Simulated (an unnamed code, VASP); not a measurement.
## Pb in VASP and in the unnamed code

```xyz
2
Lattice="3.4800 0.0000 0.0000 -1.7400 3.0138 0.0000 0.0000 0.0000 5.5900" Properties=species:S:1:pos:R:3 pbc="T T T"
Pb    1.7400    1.0046    4.1925
Pb    0.0000    2.0092    1.3975
```

Alike in both runs: task relaxation of cell and atoms; functional BLYP; k mesh 9 × 9 × 5; occupations fermi-dirac, width 0.05 eV; no spin polarisation.

|  | VASP | unnamed code |
| --- | --- | --- |
| version | VASP 6.6.1 | unnamed code |
| potentials or method | VASP PAW PBE potentials, release 64 (Pb_d) | unnamed-code PAW |
| plane-wave cutoff (eV) | 600 | 420 |
| valence electrons in the cell | 28 | 28 |

The unnamed code gave:

| Quantity | Value |
| --- | --- |
| gap on the k mesh at the Fermi level, each at its own relaxed structure (eV) | none |
| relaxed volume (Å³/atom) | 34.94 |
| relaxed length of the cell vector where the two differ most in proportion (Å) | 6.052 |

Problem. Estimate VASP's values.

Solution. gap on the k mesh at the Fermi level, each at its own relaxed structure (eV): none; relaxed volume (Å³/atom): 34.97; relaxed length of the cell vector where the two differ most in proportion (Å): 6.069.

VASP's potentials were made for PBE, not for BLYP. A gap of «none» marks a metal or a gap that the smearing closes.

Spin-orbit coupling is off throughout. Noted on VASP's run: the volume moved by over 15 %. Noted on the unnamed code's run: the volume moved by over 15 %; the plane-wave basis is chosen anew once the cell has moved, so the energies of steps on either side of that aren't comparable.

How long it took:

- unnamed code: 6 s of wall time on 2 threads of an Arm Neoverse V2, started by `dft run input.yaml --threads 2 --pin off --max-ram 5632MiB --backend cpu --events-out ev --progress --plain --runs-dir out`.

Each time is that of a single run on a shared host, so it is rough. The unnamed code's time covers its whole relaxation, of 6 steps. The unnamed code was a development build.
